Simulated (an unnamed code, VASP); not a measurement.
**C in VASP and in the unnamed code**

```
C
1.0
     3.73850    0.00000    0.00000
    -1.86925    3.23763    0.00000
     0.00000    0.00000    6.85775
C
9
Direct
  0.14468 0.17530 0.27408
  0.82470 0.96938 0.60741
  0.03062 0.85532 0.94074
  0.82470 0.85532 0.39259
  0.03062 0.17530 0.05926
  0.14468 0.96938 0.72592
  0.50514 0.49486 0.33333
  0.50514 0.01028 0.66667
  0.98972 0.49486 0.00000
```

Alike in both runs: functional PBE; k mesh 12 × 12 × 6; occupations gaussian, width 0.1 eV; no spin polarisation.

The unnamed code relaxed the structure, and its values are those at the end. VASP's run is a single point on that final structure, the one shown.

|  | VASP | unnamed code |
| --- | --- | --- |
| version | VASP 6.6.1 | unnamed code |
| potentials or method | VASP PAW PBE potentials, release 64 (C) | scalar-relativistic, plane waves, PAW |
| plane-wave cutoff (eV) | 520 | 420 |
| valence electrons in the cell | 36 | 36 |

VASP gave:

- gap on the k mesh at the Fermi level (eV): none
- pressure (GPa): 0.2

Task: Which values does the unnamed code return?

Result: gap on the k mesh at the Fermi level (eV): none; pressure (GPa): 0.0.

A gap of «none» marks a metal or a gap that the smearing closes.

Run times:

|  | VASP | unnamed code |
| --- | --- | --- |
| wall time | not given | 101 s |
| run on | 1 core | 1 thread |
| processor | AMD EPYC 9R45 (Zen 5) | Intel Xeon Platinum 8488C (Sapphire Rapids) |
| launch command | `mpirun -np 1 vasp_std > vasp.out` | `dft run input.yaml --threads 1 --pin off --max-ram 2560MiB --backend cpu --events-out ev --progress --plain --runs-dir out` |

Each run was timed once on a shared host, so it is rough. The unnamed code's time covers its whole relaxation, of 8 steps. The unnamed code was a development build. These times show the scale of the cost.
